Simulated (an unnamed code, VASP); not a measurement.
## SnSe: VASP beside the unnamed code

File POSCAR:

```
SnSe
1.0
    0.0000000000      3.3908400000      3.3908400000
    3.3908400000      0.0000000000      3.3908400000
    3.3908400000      3.3908400000      0.0000000000
Sn Se
1 1
Direct
    0.0000000000      0.0000000000      0.0000000000
    0.7500000000      0.7500000000      0.7500000000
```

Contents of INCAR.step1:

```
SYSTEM = SnSe
PREC = Accurate
ENCUT = 600
EDIFF = 1E-5
ISMEAR = -1
SIGMA = 0.05
LREAL = .False.
LASPH = .True.
NELM = 80
ALGO = Normal
LWAVE = .True.
LCHARG = .False.
GGA = PE
NBANDS = 17
```

INCAR.step2

```
SYSTEM = SnSe
PREC = Accurate
ENCUT = 600
EDIFF = 1E-6
ISMEAR = -1
SIGMA = 0.05
LREAL = .False.
LASPH = .True.
NELM = 80
ALGO = Normal
ISIF = 3
LWAVE = .False.
LCHARG = .False.
GGA = PE
LHFCALC = .True.
AEXX = 1.0
ALDAC = 0.0
AGGAC = 0.0
PRECFOCK = Normal
IBRION = 2
NSW = 60
EDIFFG = -0.01
ISTART = 1
```

Contents of KPOINTS:

```
regular mesh
0
Gamma
  4 4 4
  0 0 0
```

The input input:

```
crystal:
  lattice:
    - [0.0, 3.39084, 3.39084]
    - [3.39084, 0.0, 3.39084]
    - [3.39084, 3.39084, 0.0]
  atoms:
    - { symbol: Sn, position: [0.0, 0.0, 0.0] }
    - { symbol: Se, position: [0.75, 0.75, 0.75] }
hamiltonian:
  xc: hf
  pseudopotentials: { kind: paw }
kpoints:
  mp_grid: { grid: [4, 4, 4] }
scf:
  occupations: { method: fermi_dirac, width: 0.05 }
output:
  forces: true
  stress: true
  eigenvalues: true
relax:
  f_tol: 0.01
  max_steps: 40
  cell: { stress_tol: 0.05 }
```

Alike in both runs: task relaxation of cell and atoms; functional HF; k mesh 4 × 4 × 4; occupations fermi-dirac, width 0.05 eV; no spin polarisation.

|  | VASP | unnamed code |
| --- | --- | --- |
| version | VASP 6.6.1 | unnamed code |
| potentials or method | VASP PAW PBE potentials, release 64 (Sn_d, Se) | unnamed-code PAW |
| plane-wave cutoff (eV) | 600 | 420 |
| valence electrons in the cell | 20 | 30 |

The unnamed code gave:

```
gap on the k mesh at the Fermi level, each at its own relaxed structure (eV)  : 4.74
relaxed volume (Å³/atom)                                                      : 42.35
relaxed length of the cell vector where the two differ most in proportion (Å) : 4.930
```

**Question.** What did VASP give for the same quantities?

**Answer.** gap on the k mesh at the Fermi level, each at its own relaxed structure (eV): 4.86; relaxed volume (Å³/atom): 41.74; relaxed length of the cell vector where the two differ most in proportion (Å): 4.906.

VASP's potentials were made for PBE, not for HF. VASP's potentials hold 20 valence electrons a cell and the unnamed code's 30, so a difference there can come from the potentials and not from the codes.

Noted on the unnamed code's run: the plane-wave basis is chosen anew once the cell has moved, so the energies of steps on either side of that aren't comparable.

How long it took:

- unnamed code: 73 s of wall time on 1 NVIDIA H100 GPU, with 2 threads of an AMD EPYC 7R13 (Zen 3).

Each time is that of a single run on a host shared with other jobs, which can slow it. The unnamed code's time covers its whole relaxation, of 5 steps. The unnamed code was a development build. These times show the scale of the cost.
